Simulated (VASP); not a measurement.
Input of a VASP 6.6.1 run:

The input INCAR:

```
SYSTEM = AsH3
  PREC = Accurate
  ENCUT = 500
  EDIFF = 1E-6
  ISMEAR = 0
  SIGMA = 0.1
  LREAL = .False.
  LASPH = .True.
  NELM = 120
  ALGO = Normal
  ISIF = 2
  LWAVE = .False.
  LCHARG = .False.
  GGA = PE
  NBANDS = 12
  GGA_COMPAT = .False.
```

File KPOINTS:

```
Automatic mesh
0
Gamma
  6 6 6
  0 0 0
```

POSCAR

```
AsH3
1.0
    0.0000000000      2.4114304036      2.4114304036
    2.4114304036      0.0000000000      2.4114304036
    2.4114304036      2.4114304036      0.0000000000
H As
3 1
Direct
    0.5000000000      0.5000000000      0.5000000000
    0.2500000000      0.2500000000      0.2500000000
    0.7500000000      0.7500000000      0.7500000000
    0.0000000000      0.0000000000      0.0000000000
```

Potentials or basis: VASP PAW PBE potentials, release 64 (H, As).

Launch:

```sh
$ cat potpaw_PBE.64/H/POTCAR potpaw_PBE.64/As/POTCAR > POTCAR
$ mpirun -np 1 vasp_std > vasp.out
```

(1) Estimate the pressure.

(2) Estimate the band gap on the k mesh.

Results:

(1) -0.2 GPa.

(2) zero (bands 4 and 5 overlap by 3.55 eV).

Caveat: the k points lie up to 0.38 Å⁻¹ apart, too coarse for converged energies and pressures of a metal.

The PBE single point behind this (4 atoms in its input) needed 18 s of wall time on one MPI rank of Intel Xeon 8481C. The host was shared, so the time is rough.
